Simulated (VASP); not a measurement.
**MgSnO2: single point with PBE**

MgSnO2:

```
Mg Sn O
1.0
     3.89497    0.00000    0.00000
     0.00000    3.89497    0.00000
     0.00000    0.00000    4.94905
Mg Sn O
1 1 2
Direct
  0.50000 0.50000 0.89106
  0.00000 0.00000 0.20949
  0.00000 0.50000 0.98973
  0.50000 0.00000 0.98973
```

| Item | Value |
| --- | --- |
| Program | VASP 6.6.1 |
| Task | single point |
| Functional | PBE |
| Potentials or basis | VASP PAW PBE potentials, release 64 (Mg, Sn_d, O) |
| Cutoff | 520 eV |
| k mesh | 4 × 4 × 3 |
| Occupations | gaussian, width 0.15 eV |
| Spin | no spin polarisation |
| Dipole correction | no |
| Further INCAR settings | ALGO = Normal; EDIFF = 1e-07; NBANDS = 22 |

The pressure is 0.3 GPa. The largest force is 0.070 eV/Å. The band gap on the k mesh is 1.95 eV (least direct gap 2.39 eV).

Forces on the atoms (eV/Å):
```
Mg   0.000  0.000  0.023
Sn   0.000  0.000  0.070
O    0.000  0.000 -0.046
O    0.000  0.000 -0.046
```

Stress tensor (GPa, compression positive):
```
0.17 0.00 0.00
0.00 0.17 0.00
0.00 0.00 0.61
```

Levels at points of the mesh, in eV from the valence-band top:
```
           k point  band 11  band 12  band 13  band 14  band 15  band 16  band 17  band 18
(0.00, 0.00, 0.00)    -2.01    -1.64    -1.54    -1.54     3.18     5.43     6.57     6.57
(0.50, 0.00, 0.00)    -2.94    -2.91    -2.65    -0.43     1.95     5.94     6.84     7.28
(0.50, 0.50, 0.00)    -2.85    -1.32    -0.94    -0.28     3.31     3.31     4.76     6.85
```

Run time: 45 s on 1 thread of Intel Xeon 8259CL, on a shared host, peak memory 0.19 GiB.

Caveat: the k points lie up to 0.42 Å⁻¹ apart; spin-orbit coupling is left out, which moves the levels of the heavy elements. A k mesh can miss the band edges.
